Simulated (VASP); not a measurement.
# PbS (Fm-3m) in VASP: notebook, part 2 of 2

VASP 6.6.1.

### 4 Relaxation of cell and atoms, PBE

This run uses another cell than the first one, of 26.09 Å³/atom.

File INCAR:

```
SYSTEM = PbS
  ALGO = Normal
  EDIFF = 1E-7
  EDIFFG = -0.02
  ENCUT = 500
  GGA = PE
  GGA_COMPAT = .False.
  IBRION = 2
  ISIF = 3
  ISMEAR = -1
  LASPH = .True.
  LCHARG = .False.
  LREAL = .False.
  LWAVE = .False.
  NELM = 120
  NELMIN = 4
  NSW = 80
  PREC = Accurate
  SIGMA = 0.01
```

File KPOINTS:

```
k-points
0
Gamma
  6 6 6
  0 0 0
```

File POSCAR:

```
PbS
1.0
    4.1942040000      0.0000000000      0.0000000000
    2.0971020000      3.6322872127      0.0000000000
    2.0971020000      1.2107624042      3.4245532257
Pb S
1 1
Direct
    0.0000000000      0.0000000000      0.0000000000
    0.5000000000      0.5000000000      0.5000000000
```

Potentials or basis: VASP PAW PBE potentials, release 64 (Pb_d, S).

Started as:

```
$ cat potpaw_PBE.64/Pb_d/POTCAR potpaw_PBE.64/S/POTCAR > POTCAR
$ mpirun -np 1 vasp_std > vasp.out
```

OUTCAR:

```text
SYSTEM = PbS
   EDIFF = 1E-7
   EDIFFG = -0.02
   ENCUT = 500
   GGA = PE
   IBRION = 2
   ISIF = 3
   ISMEAR = -1
   LASPH = .True.
   LREAL = .False.
   NELM = 120
   NELMIN = 4
   NSW = 80
   PREC = Accurate

 ion  position               nearest neighbor table
   1  0.000  0.000  0.000-   2 2.97   2 2.97   2 2.97   2 2.97   2 2.97   2 2.97
   2  0.500  0.500  0.500-   1 2.97   1 2.97   1 2.97   1 2.97   1 2.97   1 2.97

  LATTYP: Found a face centered cubic cell.
 ALAT       =     5.9315001802

  Lattice vectors:

 A1 = (   4.1942040000,   0.0000000000,   0.0000000000)
 A2 = (   2.0971020000,   3.6322872127,   0.0000000000)
 A3 = (   2.0971020000,   1.2107624042,   3.4245532257)

Analysis of symmetry for initial positions (statically):
=====================================================================
 Subroutine PRICEL returns:
 Original cell was already a primitive cell.

 Routine SETGRP: Setting up the symmetry group for a
 face centered cubic supercell.

 Subroutine GETGRP returns: Found 48 space group operations
 (whereof 48 operations were pure point group operations)
 out of a pool of 48 trial point group operations.

The static configuration has the point symmetry O_h .

Analysis of symmetry for dynamics (positions and initial velocities):
=====================================================================
 Subroutine PRICEL returns:
 Original cell was already a primitive cell.

 Routine SETGRP: Setting up the symmetry group for a
 face centered cubic supercell.

 Subroutine GETGRP returns: Found 48 space group operations
 (whereof 48 operations were pure point group operations)
 out of a pool of 48 trial point group operations.

The dynamic configuration has the point symmetry O_h .

 Subroutine INISYM returns: Found 48 space group operations
 (whereof 48 operations are pure point group operations),
 and found     1 'primitive' translations

----------------------------------------------------------------------------------------

                                     Primitive cell

[... 96 lines left out ...]
   ISMEAR =    -1;   SIGMA  =   0.01  broadening in eV -4-tet -1-fermi 0-gaus
   EFERMI_NEDOS =   21; number of points for ismear=-14 and -15
   IALGO  =     38    algorithm
   IMIX   =      4    mixing-type and parameters
     AMIX     =   0.40;   BMIX     =  1.00
     AMIX_MAG =   1.60;   BMIX_MAG =  1.00
  volume/ion in A,a.u.               =      26.09       176.04
  Fermi-wavevector in a.u.,A,eV,Ry     =   1.189251  2.247359 19.242971  1.414319
  Thomas-Fermi vector in A             =   2.325363
   LORBIT       =      0    0 simple, 1 ext, 2 COOP (PROOUT), +10 PAW based schemes
   GGA     = PE    functional components
   LHFCALC =     F    Hartree Fock is set to
   AEXX    =    0.0000 exact exchange contribution
   IVDW    =     0    specifies the selected vdW correction
   LEPSILON=     F    determine dielectric tensor
   LRPA    =     F    only Hartree local field effects (RPA)
 conjugate gradient relaxation of ions
 non-spin polarized calculation
  energy-cutoff  :      500.00
  volume of cell :       52.17
 maximum number of plane-waves:      1363
 NGX is ok and might be reduce to    32

--------------------------------------- Ionic step        1  -------------------------------------------

 number of electron      19.9999998 magnetization

 Free energy of the ion-electron system (eV)
  ---------------------------------------------------
  ext. energy  EPLUGINS =         0.00000000
  ---------------------------------------------------
  free energy    TOTEN  =        -8.75750055 eV

  energy without entropy =       -8.75750055  energy(sigma->0) =       -8.75750055

------------------------ aborting loop because EDIFF is reached ----------------------------------------

  FORCE on cell =-STRESS in cart. coord.  units (eV):
  Direction    XX          YY          ZZ          XY          YZ          ZX
  --------------------------------------------------------------------------------------
  -------------------------------------------------------------------------------------
  Total        0.6974284      0.6974284      0.6974284      0.0000000     -0.0000000      0.0000000
  in kB       21.4178833     21.4178833     21.4178833      0.0000000     -0.0000000      0.0000000
  external PRESSURE =      21.4178833 kB  Pullay stress =       0.0000000 kB
[... 59 lines left out ...]
--------------------------------------- Ionic step        3  -------------------------------------------

 number of electron      20.0000003 magnetization

 Free energy of the ion-electron system (eV)
  ---------------------------------------------------
  ext. energy  EPLUGINS =         0.00000000
  ---------------------------------------------------
  free energy    TOTEN  =        -8.77028167 eV

  energy without entropy =       -8.77028167  energy(sigma->0) =       -8.77028167

 E-fermi :   5.5159     XC(G=0):  -9.5090

 val. band max:        5.3021902979   @ k =   0.5000   0.0000  -0.0000
 cond. band min:       5.7970180672   @ k =   0.5000   0.0000  -0.0000
 fundamental gap:      0.4948277693
 Fermi energy:         5.5158879855

 k-point     1 :       0.0000    0.0000    0.0000
  band No.  band energies     occupation
      1     -11.4266      2.00000
      2     -11.4266      2.00000
      3     -11.4266      2.00000
      4     -11.4093      2.00000
      5     -11.4093      2.00000
      6      -7.9292      2.00000
      7      -0.7626      2.00000
      8       3.3486      2.00000
      9       3.3486      2.00000
     10       3.3486      2.00000
     11      10.4431      0.00000
     12      10.4431      0.00000
     13      10.4431      0.00000
     14      12.1642      0.00000
[... 282 lines left out ...]
  FREE ENERGIE OF THE ION-ELECTRON SYSTEM (eV)
  ---------------------------------------------------
  free  energy   TOTEN  =        -8.7702816665 eV

  energy  without entropy=       -8.7702816665  energy(sigma->0) =       -8.77028167

 reached required accuracy - stopping structural energy minimisation
```

OSZICAR:

```text
N       E                     dE             d eps       ncg     rms          rms(c)
DAV:   1     0.157405696886E+03    0.15741E+03   -0.97216E+03   448   0.144E+03
DAV:   2     0.403818076487E+01   -0.15337E+03   -0.14860E+03   472   0.351E+02
DAV:   3    -0.888448099131E+01   -0.12923E+02   -0.12747E+02   580   0.105E+02
[... 29 lines left out ...]
DAV:   5    -0.877028074529E+01   -0.21339E-04   -0.66851E-05   530   0.107E-01    0.189E-02
DAV:   6    -0.877028369510E+01   -0.29498E-05   -0.97388E-06   562   0.453E-02    0.331E-03
DAV:   7    -0.877028214196E+01    0.15531E-05   -0.94346E-07   484   0.139E-02    0.137E-03
DAV:   8    -0.877028165763E+01    0.48433E-06   -0.11242E-07   368   0.488E-03    0.415E-04
DAV:   9    -0.877028166648E+01   -0.88507E-08   -0.10315E-08   260   0.129E-03
   3 F= -.87702817E+01 E0= -.87702817E+01  d E =-.127811E-01
```

CONTCAR:

```text
PbS
   1.00000000000000
     4.2465604071930940    0.0000000000000000    0.0000000000000000
     2.1232802035965470    3.6776291913818131   -0.0000000000004413
     2.1232802035965470    1.2258763970931055    3.4673020531621725
  Pb              S
     1     1
Direct
     0.0000000000000000    0.0000000000000000    1.0000000000000000
     0.5000000000000000    0.5000000000000000    0.5000000000000000

  0.00000000E+00  0.00000000E+00  0.00000000E+00
  0.00000000E+00  0.00000000E+00  0.00000000E+00
```

Run time: 32 s. Hardware: 1 thread of Intel Xeon 8259CL, shared host; peak memory 0.19 GiB.

What came out:

- Free energy: -8.7703 eV
- Relaxed volume: 27.07 Å³/atom
- Relaxed cell: a = 4.247 Å, b = 4.247 Å, c = 4.247 Å, α = 60.00°, β = 60.00°, γ = 60.00°
- Space group after relaxing (to 0.1 Å): Fm-3m (No. 225)
- Energy gained by relaxing: 6.4 meV/atom
- Ionic steps: 3
- Pressure after relaxing: 0.0 GPa
- Band gap on the k mesh: 0.49 eV

The path:
```
step  energy change (eV)  largest force (eV/Å)  pressure (GPa)  volume (Å³)
   1              0.0000                0.0000            2.14        52.17
   2             -0.0113                0.0000           -0.65        54.85
   3             -0.0128                0.0000            0.01        54.15
```

Final structure:
```cif
data_structure
_symmetry_space_group_name_H-M 'P 1'
_symmetry_Int_Tables_number 1
_cell_length_a 4.2466
_cell_length_b 4.2466
_cell_length_c 4.2466
_cell_angle_alpha 60.000
_cell_angle_beta 60.000
_cell_angle_gamma 60.000
_cell_volume 54.15
loop_
_atom_site_label
_atom_site_type_symbol
_atom_site_fract_x
_atom_site_fract_y
_atom_site_fract_z
_atom_site_occupancy
Pb1 Pb 0.00000 0.00000 0.00000 1
S1 S 0.50000 0.50000 0.50000 1
```

Caveat: spin-orbit coupling is left out, which moves the levels of the heavy elements. A k mesh can miss the band edges.

### 5 The runs side by side

| task | cell | gap on the mesh (eV) | pressure (GPa) |
| --- | --- | --- | --- |
| single point | a = 4.156 Å, angles 60.0°, 2 atoms | 0.26 | 3.9 |
| single point | a = 4.248 Å, angles 60.0°, 2 atoms | 0.50 | -0.1 |
| relaxation of cell and atoms | relaxed from a = 4.194 Å, angles 60.0°, 2 atoms | 0.49 | 0.0 |

Alike in all rows: level PBE; potentials or basis VASP PAW PBE potentials, release 64 (Pb_d, S); no spin polarisation; k mesh 6 × 6 × 6; cutoff (eV) 500; smearing fermi-dirac 0.01 eV.

Caveats: spin-orbit coupling is left out, which moves the levels of the heavy elements; the cell stands under pressure (at least some runs).

Total energies depend on the potentials used, so only differences within one code and one set of settings carry meaning.
